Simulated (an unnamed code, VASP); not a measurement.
# One calculation of Na, two programs

The input INCAR:

```
SYSTEM = Na
PREC = Accurate ; ENCUT = 600
EDIFF = 1E-6 ; ISMEAR = 0
SIGMA = 0.1 ; LREAL = .False.
LASPH = .True. ; NELM = 100
ALGO = Fast ; ISIF = 3
LWAVE = .False. ; LCHARG = .False.
GGA = PE ; IBRION = 2
NSW = 100 ; EDIFFG = -0.002
```

Contents of KPOINTS:

```
Automatic mesh
0
Gamma
  14 14 14
  0 0 0
```

The input POSCAR:

```
Na
1.0
   -2.1175000000      2.1175000000      2.1175000000
    2.1175000000     -2.1175000000      2.1175000000
    2.1175000000      2.1175000000     -2.1175000000
Na
1
Direct
    0.0000000000      0.0000000000      0.0000000000
```

Input for the unnamed code:

```yaml
crystal:
  lattice:
    - [-2.1175, 2.1175, 2.1175]
    - [2.1175, -2.1175, 2.1175]
    - [2.1175, 2.1175, -2.1175]
  atoms:
    - { symbol: Na, position: [0.0, 0.0, 0.0] }
basis:
  ecutwfc: 420
kpoints:
  mp_grid: { grid: [14, 14, 14] }
hamiltonian:
  xc: pbe
  pseudopotentials: { kind: paw, paw: { folder: soft_1 } }
scf:
  occupations: { method: gaussian, width: 0.1 }
output:
  forces: true
  stress: true
  eigenvalues: true
  write_density: true
  write_potential: true
  elf: true
  volumetric_format: npy
relax:
  adjacent_minimum: "off"
  f_tol: 0.002
  max_steps: 80
  cell: { stress_tol: 0.02 }
```

Alike in both runs: task relaxation of cell and atoms; functional PBE; k mesh 14 × 14 × 14; occupations gaussian, width 0.1 eV; no spin polarisation.

```csv
,VASP,unnamed code
version,VASP 6.6.1,unnamed code
potentials or method,"VASP PAW PBE potentials, release 64 (Na_pv)","scalar-relativistic, plane waves, PAW"
plane-wave cutoff (eV),600,420
valence electrons in the cell,7,9
```

The unnamed code gave:

* gap on the k mesh at the Fermi level, each at its own relaxed structure (eV): none
* relaxed volume (Å³/atom): 36.93
* relaxed length of the cell vector where the two differ most in proportion (Å): 3.634

**Question.** Estimate VASP's values.

**Answer.** gap on the k mesh at the Fermi level, each at its own relaxed structure (eV): none; relaxed volume (Å³/atom): 37.16; relaxed length of the cell vector where the two differ most in proportion (Å): 3.641.

A gap of «none» marks a metal or a gap that the smearing closes. VASP's potentials hold 7 valence electrons a cell and the unnamed code's 9, so a difference there can come from the potentials and not from the codes.

Cost of the runs:

|  | unnamed code | VASP |
| --- | --- | --- |
| wall time | 2.8 s | not given |
| run on | 4 threads | 1 core |
| processor | Intel Xeon Platinum 8259CL (Skylake/Cascade Lake) | Intel Xeon 6975P-C (Granite Rapids) |
| launch command | `dft run input.yaml --threads 4 --pin off --max-ram 10240MiB --backend cpu --events-out ev --progress --plain --runs-dir out` | `mpirun -np 1 vasp_std > vasp.out` |

Each run was timed once on a shared host, so it is rough. The unnamed code's time covers its whole relaxation, of 4 steps. The unnamed code was a development build. These times show the scale of the cost.
